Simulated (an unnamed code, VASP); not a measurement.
**ZnCd3Se2 in VASP and in the unnamed code**

File INCAR:

```
SYSTEM = ZnCd3Se2
PREC = Accurate ; ENCUT = 600
EDIFF = 1E-6 ; ISMEAR = 0
SIGMA = 0.1 ; LREAL = .False.
LASPH = .True. ; NELM = 100
ALGO = Normal ; ISIF = 3
LWAVE = .False. ; LCHARG = .False.
GGA = PE ; IBRION = 2
NSW = 100 ; EDIFFG = -0.01
```

Contents of KPOINTS:

```
regular mesh
0
Gamma
  6 6 8
  0 0 0
```

POSCAR

```
ZnCd3Se2
1.0
    6.0326750300      0.0000000000      0.0000000000
   -3.0163375100      5.2244498300      0.0000000000
    0.0000000000      0.0000000000      4.6621705600
Zn Cd Se
1 3 2
Direct
    0.0000000000      0.0000000000      0.0000000000
    0.5000000000      0.0000000000      0.5000000000
    0.5000000000      0.5000000000      0.5000000000
    0.0000000000      0.5000000000      0.5000000000
    0.3333333300      0.6666666700      0.0000000000
    0.6666666700      0.3333333300      0.0000000000
```

Input for the unnamed code:

```yaml
crystal:
  lattice:
    - [6.03267503, 0.0, 0.0]
    - [-3.01633751, 5.22444983, 0.0]
    - [0.0, 0.0, 4.66217056]
  atoms:
    - { symbol: Zn, position: [0.0, 0.0, 0.0] }
    - { symbol: Cd, position: [0.5, 0.0, 0.5] }
    - { symbol: Cd, position: [0.5, 0.5, 0.5] }
    - { symbol: Cd, position: [0.0, 0.5, 0.5] }
    - { symbol: Se, position: [0.33333333, 0.66666667, 0.0] }
    - { symbol: Se, position: [0.66666667, 0.33333333, 0.0] }
basis:
  ecutwfc: 420
kpoints:
  mp_grid: { grid: [6, 6, 8] }
hamiltonian:
  xc: pbe
scf:
  occupations: { method: gaussian, width: 0.1 }
output:
  forces: true
  stress: true
  eigenvalues: true
  write_density: true
  write_potential: true
  elf: true
  volumetric_format: npy
relax:
  adjacent_minimum: "off"
  f_tol: 0.01
  max_steps: 80
  cell: { stress_tol: 0.05 }
```

Change from the starting cell: species swapped into the SmAl3Pd2 type (P6/mmm, No. 191).

Alike in both runs: task relaxation of cell and atoms; functional PBE; k mesh 6 × 6 × 8; occupations gaussian, width 0.1 eV; no spin polarisation.

|  | VASP | unnamed code |
| --- | --- | --- |
| version | VASP 6.6.1 | unnamed code |
| potentials or method | VASP PAW PBE potentials, release 64 (Zn, Cd, Se) | scalar-relativistic, plane waves, PAW |
| plane-wave cutoff (eV) | 600 | 420 |
| valence electrons in the cell | 60 | 104 |

```tsv
	VASP	unnamed code	unnamed code less VASP
gap on the k mesh at the Fermi level, each at its own relaxed structure (eV)	none	none	-
relaxed volume (Å³/atom)	29.08	29.12	+0.038
relaxed length of the cell vector where the two differ most in proportion (Å)	3.972	3.956	-0.0167
```

A gap of «none» marks a metal or a gap that the smearing closes. VASP's potentials hold 60 valence electrons a cell and the unnamed code's 104, so a difference there can come from the potentials and not from the codes.

Noted on VASP's run: the volume moved by over 15 %.

How long it took:

|  | VASP | unnamed code |
| --- | --- | --- |
| wall time | not given | 5.4 min |
| run on | 1 core | 1 thread |
| processor | Intel Xeon 8259CL | Arm Neoverse V1 |
| launch command | `mpirun -np 1 vasp_std > vasp.out` | `dft run input.yaml --threads 1 --pin off --max-ram 2560MiB --backend cpu --events-out ev --progress --plain --runs-dir out` |

Each run was timed once on a host shared with other jobs, which can slow it. The unnamed code's time covers its whole relaxation, of 11 steps. The unnamed code was a development build. These times show the scale of the cost.
